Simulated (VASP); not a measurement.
# HC28 (a cell with a defect) in VASP: a series of runs

Runs on HC28 (a cell with a defect). Level: PBE. Tasks: single point.

All numbers are computed with VASP 6.6.1; they aren't measurements. Logs are shortened: lines on timing, memory, paths and dates and some standing lists are left out, and cuts for length are marked.

## 1. The cell of the first run

The cell holds a defect, 29 atoms: a = 6.526 Å, b = 6.526 Å, c = 8.465 Å, α = 90.00°, β = 90.00°, γ = 120.00°.

## 2. Single point, PBE

Contents of INCAR:

```
PREC = Accurate
ENCUT = 520
EDIFF = 1E-6
ISMEAR = 0
SIGMA = 0.1
LREAL = Auto
LASPH = True
NELM = 80
ALGO = Normal
ISIF = 2
LWAVE = False
LCHARG = False
GGA = PE
NBANDS = 76
```

Contents of KPOINTS:

```
Automatic mesh
0
Gamma
  4 4 3
```

Contents of POSCAR:

```
HC28
1.0
    4.9330655670     -4.2721600996      0.0000000000
   -6.1663319588     -2.1360800497      0.0000000000
    0.0000000000      0.0000000000     -8.4654494173
C H
28 1
Direct
    0.6659870363      0.8371173903      0.7429724862
    0.2415819059      0.6934526733      0.7484408314
    0.8125908892      0.5446353128      0.7429607916
    0.3858177837      0.4081240583      0.7484456746
    0.9562562825      0.2638904216      0.7484437846
    0.5278880023      0.1218259303      0.7556154062
    0.1050771964     -0.0162810405      0.7429649260
    0.4684572550      0.8829484677      0.2539780104
    0.0399662649      0.7400367407      0.2538689790
    0.6111495764      0.5971214258      0.2538549218
    0.1827252191      0.4543638755      0.2539910044
    0.7541347521      0.3115092070      0.2539747028
    0.3255757796      0.1686332612      0.2539767110
   -0.1029564894      0.0259351732      0.2538561031
    0.4317170407      0.6474133236      0.7478475965
    1.0022947401      0.5000638452      0.7478406270
    0.5762888468      0.3597963395      0.7505492841
    0.1496485701      0.2179952713      0.7478468877
    0.7174594665      0.0734257567      0.7505509379
    0.2899165386      0.9322549179      0.7505478666
    0.8612222682      0.7884927295      0.7065867038
    0.4207586820      0.6448375132      0.2539495417
   -0.0077512548      0.5019187375      0.2539517861
    0.5636367033      0.3590721077      0.2539686783
    0.1351597294      0.2163266292      0.2539487148
    0.7065128989      0.0734489251      0.2539665520
    0.2780264416      0.9305758601      0.2539715134
    0.8493793543      0.7876963288      0.2538461804
    0.8611986848      0.7885075942      0.5731905964
```

Potentials or basis: VASP PAW PBE potentials, release 64 (C, H).

The run is started by

```bash
$ cat potpaw_PBE.64/C/POTCAR potpaw_PBE.64/H/POTCAR > POTCAR
$ mpirun -np 1 vasp_std > vasp.out
```

OUTCAR:

```text
PREC = Accurate
   ENCUT = 520
   EDIFF = 1E-6
   ISMEAR = 0
   LREAL = Auto
   LASPH = True
   NELM = 80
   ISIF = 2
   GGA = PE

 ion  position               nearest neighbor table
   1  0.666  0.837  0.743-  19 1.41  15 1.41  21 1.49
   2  0.242  0.693  0.748-  15 1.42  20 1.43  16 1.44
   3  0.813  0.545  0.743-  17 1.41  16 1.41  21 1.49
   4  0.386  0.408  0.748-  18 1.42  17 1.43  15 1.44
   5  0.956  0.264  0.748-  16 1.42  19 1.43  18 1.44
   6  0.528  0.122  0.756-  17 1.42  20 1.42  19 1.42
[... 12 lines left out ...]
  19  0.717  0.073  0.751-   1 1.41   6 1.42   5 1.43
  20  0.290  0.932  0.751-   7 1.41   6 1.42   2 1.43
  21  0.861  0.788  0.707-  29 1.13   7 1.49   3 1.49   1 1.49
  22  0.421  0.645  0.254-  11 1.42  10 1.42   8 1.42
  23  0.992  0.502  0.254-  11 1.42   9 1.42  12 1.42
  24  0.564  0.359  0.254-  13 1.42  12 1.42  10 1.42
  25  0.135  0.216  0.254-  11 1.42  14 1.42  13 1.42
  26  0.707  0.073  0.254-  12 1.42   8 1.42  14 1.42
  27  0.278  0.931  0.254-   8 1.42  13 1.42   9 1.42
  28  0.849  0.788  0.254-  10 1.42  14 1.42   9 1.42
  29  0.861  0.789  0.573-  21 1.13

  LATTYP: Found a hexagonal cell.
 ALAT       =     6.5258323458
 C/A-ratio  =     1.2972214070

  Lattice vectors:

 A1 = (   4.9330655670,  -4.2721600996,   0.0000000000)
 A2 = (  -6.1663319588,  -2.1360800497,   0.0000000000)
 A3 = (   0.0000000000,   0.0000000000,  -8.4654494173)

Analysis of symmetry for initial positions (statically):
=====================================================================
 Subroutine PRICEL returns:
 Original cell was already a primitive cell.

 Routine SETGRP: Setting up the symmetry group for a
 hexagonal supercell.

 Subroutine GETGRP returns: Found  1 space group operations
 (whereof  1 operations were pure point group operations)
 out of a pool of 24 trial point group operations.

The static configuration has the point symmetry C_1 .

Analysis of symmetry for dynamics (positions and initial velocities):
=====================================================================
 Subroutine PRICEL returns:
 Original cell was already a primitive cell.

 Routine SETGRP: Setting up the symmetry group for a
 hexagonal supercell.

 Subroutine GETGRP returns: Found  1 space group operations
 (whereof  1 operations were pure point group operations)
 out of a pool of 24 trial point group operations.

The dynamic configuration has the point symmetry C_1 .

 Subroutine INISYM returns: Found  1 space group operations
 (whereof  1 operations are pure point group operations),
 and found     1 'primitive' translations

----------------------------------------------------------------------------------------

                                     Primitive cell

  volume of cell :     312.2141

  direct lattice vectors                    reciprocal lattice vectors
     4.933065567 -4.272160100  0.000000000     0.057918202 -0.167195446  0.000000000
    -6.166331959 -2.136080050  0.000000000    -0.115836403 -0.133756357  0.000000000
     0.000000000  0.000000000 -8.465449417     0.000000000  0.000000000 -0.118127219

  length of vectors
     6.525832346  6.525832346  8.465449417     0.176943028  0.176943028  0.118127219

  position of ions in fractional coordinates (direct lattice)
     0.665987036  0.837117390  0.742972486
     0.241581906  0.693452673  0.748440831
     0.812590889  0.544635313  0.742960792
     0.385817784  0.408124058  0.748445675
     0.956256283  0.263890422  0.748443785
     0.527888002  0.121825930  0.755615406
[... 21 lines left out ...]
     0.849379354  0.787696329  0.253846180
     0.861198685  0.788507594  0.573190596

  ion indices of the primitive-cell ions
   primitive index   ion index
                 1           1
                 2           2
                 3           3
                 4           4
                 5           5
                 6           6
[... 21 lines left out ...]
                28          28
                29          29

----------------------------------------------------------------------------------------

 KPOINTS: Automatic mesh

Automatic generation of k-mesh.
 Grid dimensions read from file:
 generate k-points for:    4    4    3

 Generating k-lattice:

  Cartesian coordinates                     Fractional coordinates (reciprocal lattice)
     0.014479550 -0.041798862  0.000000000     0.250000000 -0.000000000  0.000000000
    -0.028959101 -0.033439089  0.000000000     0.000000000  0.250000000  0.000000000
     0.000000000  0.000000000 -0.039375740     0.000000000  0.000000000  0.333333333

  Length of vectors
     0.044235757  0.044235757  0.039375740

  Shift w.r.t. Gamma in fractional coordinates (k-lattice)
     0.000000000  0.000000000  0.000000000

 Subroutine IBZKPT returns following result:
 ===========================================

 Found     26 irreducible k-points:

 Following reciprocal coordinates:
            Coordinates               Weight
  0.000000  0.000000  0.000000      1.000000
  0.250000  0.000000  0.000000      2.000000
  0.000000  0.250000  0.000000      2.000000
 -0.250000  0.250000  0.000000      2.000000
  0.500000  0.000000  0.000000      1.000000
  0.000000  0.500000  0.000000      1.000000
[... 16 lines left out ...]
  0.500000  0.250000  0.333333      2.000000
 -0.250000 -0.250000  0.333333      2.000000
 [... further k-points ...]
   k-points           NKPTS =     26   k-points in BZ     NKDIM =     26   number of bands    NBANDS=     76
   number of dos      NEDOS =    301   number of ions     NIONS =     29
   total plane-waves  NPLWV = 160000
   dimension x,y,z NGX =    50 NGY =   50 NGZ =   64
   dimension x,y,z NGXF=   100 NGYF=  100 NGZF=  128
   ions per type =              28   1
   NGX,Y,Z   is equivalent  to a cutoff of  12.74, 12.74, 12.57 a.u.
   NGXF,Y,Z  is equivalent  to a cutoff of  25.48, 25.48, 25.14 a.u.
 SYSTEM =  unknown system
   PREC   = accura    normal or accurate (medium, high low for compatibility)
   ISTART =      0    job   : 0-new  1-cont  2-samecut
   ICHARG =      2    charge: 1-file 2-atom 10-const
   ISPIN  =      1    spin polarized calculation?
   LNONCOLLINEAR =      F non collinear calculations
   LSORBIT =      F    spin-orbit coupling
   LASPH  =      T    aspherical Exc in radial PAW
   ENCUT  =  520.0 eV  38.22 Ry    6.18 a.u.  12.13 12.13 15.74*2*pi/ulx,y,z
   NELM   =     80;   NELMIN=  2; NELMDL= -5     # of ELM steps
   EDIFF  = 0.1E-05   stopping-criterion for ELM
   LREAL  =      T    real-space projection
   EDIFFG = 0.1E-04   stopping-criterion for IOM
   NSW    =      0    number of steps for IOM
   IBRION =     -1    ionic relax: 0-MD 1-quasi-New 2-CG
   NFREE  =      0    steps in history (QN), initial steepest desc. (CG)
   ISIF   =      2    stress and relaxation
   ISYM   =      2    0-nonsym 1-usesym 2-fastsym
   POTIM  = 0.5000    time-step for ionic-motion
   TEBEG  =    0.0;   TEEND  =   0.0 temperature during run
   PSTRESS=    0.0 pullay stress
   NELECT =     113.0000    total number of electrons
   NUPDOWN=      -1.0000    fix difference up-down
   EMIN   =  10.00;   EMAX   =-10.00  energy-range for DOS
   EFERMI =   0.00;   METHOD = LEGACY
   ISMEAR =     0;   SIGMA  =   0.10  broadening in eV -4-tet -1-fermi 0-gaus
   EFERMI_NEDOS =   21; number of points for ismear=-14 and -15
   IALGO  =     38    algorithm
   IMIX   =      4    mixing-type and parameters
     AMIX     =   0.40;   BMIX     =  1.00
     AMIX_MAG =   1.60;   BMIX_MAG =  1.00
  volume/ion in A,a.u.               =      10.77        72.65
  Fermi-wavevector in a.u.,A,eV,Ry     =   1.166676  2.204697 18.519328  1.361132
  Thomas-Fermi vector in A             =   2.303186
   LORBIT       =      0    0 simple, 1 ext, 2 COOP (PROOUT), +10 PAW based schemes
   GGA     = PE    functional components
   LHFCALC =     F    Hartree Fock is set to
   AEXX    =    0.0000 exact exchange contribution
   IVDW    =     0    specifies the selected vdW correction
   LEPSILON=     F    determine dielectric tensor
   LRPA    =     F    only Hartree local field effects (RPA)
 non-spin polarized calculation
 Gauss-broadening in eV      SIGMA  =   0.10
  energy-cutoff  :      520.00
  volume of cell :      312.21
 maximum number of plane-waves:      8422
 NGX is ok and might be reduce to    50

 number of electron     113.0000001 magnetization

 Free energy of the ion-electron system (eV)
  ---------------------------------------------------
  ext. energy  EPLUGINS =         0.00000000
  ---------------------------------------------------
  free energy    TOTEN  =      -260.20480914 eV

  energy without entropy =     -260.16955864  energy(sigma->0) =     -260.18718389

 E-fermi :   3.1704     XC(G=0):  -8.8319

 val. band max:        3.1272726872   @ k =   0.5000   0.0000   0.3333
 cond. band min:       3.2235115291   @ k =   0.2500   0.0000   0.0000
 fundamental gap:      0.0962388418
 Fermi energy:         3.1704013116

 k-point     1 :       0.0000    0.0000    0.0000
  band No.  band energies     occupation
      1     -16.7072      2.00000
      2     -16.4863      2.00000
      3     -13.4255      2.00000
      4     -13.4098      2.00000
      5     -13.4091      2.00000
      6     -13.4020      2.00000
[... 60 lines left out ...]
     67       7.0458      0.00000
     68       7.0621      0.00000

 k-point     2 :       0.2500    0.0000    0.0000
  band No.  band energies     occupation
      1     -16.4964      2.00000
      2     -16.2758      2.00000
      3     -14.8290      2.00000
      4     -14.6120      2.00000
      5     -14.0131      2.00000
      6     -14.0088      2.00000
[... 60 lines left out ...]
     67       7.9283      0.00000
     68       8.3879      0.00000

 k-point     3 :       0.0000    0.2500    0.0000
  band No.  band energies     occupation
      1     -16.4964      2.00000
      2     -16.2758      2.00000
      3     -14.8290      2.00000
      4     -14.6120      2.00000
      5     -14.0129      2.00000
      6     -14.0091      2.00000
[... 1480 lines left out ...]
     67       8.4709      0.00000
     68       8.6771      0.00000

 k-point    24 :      -0.2500   -0.2500    0.3333
  band No.  band energies     occupation
      1     -16.0748      2.00000
      2     -15.8587      2.00000
      3     -15.2460      2.00000
      4     -15.2358      2.00000
      5     -15.0528      2.00000
      6     -14.9932      2.00000
[... 60 lines left out ...]
     67       8.4641      0.00000
     68       8.6111      0.00000

 [... further k-points ...]

 [bands above 68 left out]

------------------------ aborting loop because EDIFF is reached ----------------------------------------

  FORCE on cell =-STRESS in cart. coord.  units (eV):
  Direction    XX          YY          ZZ          XY          YZ          ZX
  --------------------------------------------------------------------------------------
  -------------------------------------------------------------------------------------
  Total        4.0782204      4.0731449      0.1569908      0.0033748      0.0024603      0.0033073
  in kB       20.9280515     20.9020061      0.8056240      0.0173181      0.0126253      0.0169721
  external PRESSURE =      14.2118938 kB  Pullay stress =       0.0000000 kB

 VOLUME and BASIS-vectors are now :
 -----------------------------------------------------------------------------
  energy-cutoff  :      520.00
  volume of cell :      312.21
      direct lattice vectors                 reciprocal lattice vectors
     4.933065567 -4.272160100  0.000000000     0.057918202 -0.167195446  0.000000000
    -6.166331959 -2.136080050  0.000000000    -0.115836403 -0.133756357  0.000000000
     0.000000000  0.000000000 -8.465449417     0.000000000  0.000000000 -0.118127219

 POSITION                                       TOTAL-FORCE (eV/Angst)
 -----------------------------------------------------------------------------------
     -1.87659     -4.63335     -6.28960         0.004113     -0.010610     -0.004725
     -3.08432     -2.51335     -6.33589        -0.010852      0.006597      0.001788
      0.65016     -4.63490     -6.28950        -0.004102     -0.001867     -0.005656
     -0.61336     -2.52006     -6.33593         0.003415      0.002205      0.002732
      3.09004     -4.64897     -6.33591         0.003589     -0.000763     -0.004668
      1.85289     -2.51545     -6.39662         0.001744      0.003443     -0.007680
[... 21 lines left out ...]
     -0.66715     -5.31127     -2.14892         0.000847      0.006522      0.003776
     -0.61385     -5.36349     -4.85232         0.000592     -0.000504      0.021456
 -----------------------------------------------------------------------------------
    total drift:                                0.003160      0.006268     -0.005094

  FREE ENERGIE OF THE ION-ELECTRON SYSTEM (eV)
  ---------------------------------------------------
  free  energy   TOTEN  =      -260.2048091377 eV

  energy  without entropy=     -260.1695586431  energy(sigma->0) =     -260.18718389
```

Run time: 9.1 min. Hardware: 1 thread of AMD EPYC 9R45 (Zen 5), shared host; peak memory 0.58 GiB.

Results:

```
Free energy            : -260.2048 eV
Pressure               : 1.4 GPa
Largest force          : 0.021 eV/Å
Band gap on the k mesh : zero (an odd number of electrons rules out a gap without spin polarisation)
```

Forces on the atoms (eV/Å):
```
C    0.004 -0.011 -0.005
C   -0.011  0.007  0.002
C   -0.004 -0.002 -0.006
C    0.003  0.002  0.003
C    0.004 -0.001 -0.005
C    0.002  0.003 -0.008
C   -0.002  0.014 -0.006
C    0.004  0.004  0.005
C   -0.001  0.000  0.004
C    0.002 -0.004  0.004
C   -0.001 -0.002  0.006
C   -0.004 -0.003  0.004
C    0.005  0.002  0.004
C    0.006 -0.004  0.003
C   -0.005  0.009 -0.001
C    0.001 -0.008 -0.005
C    0.002 -0.002 -0.001
C   -0.005  0.000  0.000
C   -0.005 -0.007 -0.007
C    0.009  0.000 -0.010
C    0.003  0.002 -0.014
C    0.000  0.001  0.002
C    0.007 -0.002  0.002
C   -0.001  0.002  0.001
C   -0.004 -0.002  0.003
C   -0.003  0.000 -0.005
C   -0.008 -0.005  0.002
C    0.001  0.007  0.004
H    0.001 -0.001  0.021
```

Levels at points of the mesh, in eV from the Fermi level:
```tsv
k point	band 54	band 55	band 56	band 57	band 58	band 59	band 60	band 61
(0.00, 0.00, 0.00)	-3.40	-3.01	-3.01	0.19	2.94	3.57	3.58	3.58
(0.50, 0.00, 0.00)	-2.00	-1.92	-1.68	-0.06	1.08	1.11	1.29	1.38
(0.00, 0.50, 0.00)	-2.00	-1.93	-1.68	-0.06	1.08	1.11	1.27	1.38
(0.50, 0.50, 0.00)	-2.00	-1.93	-1.69	-0.06	1.08	1.11	1.28	1.38
```

Caveat: an odd number of electrons without spin polarisation forces a metal; a magnetic or distorted state may lie lower.

(Part 1 of 2 ends here.)

The gap in the log of VASP goes by the Fermi energy; the results here count the filled bands.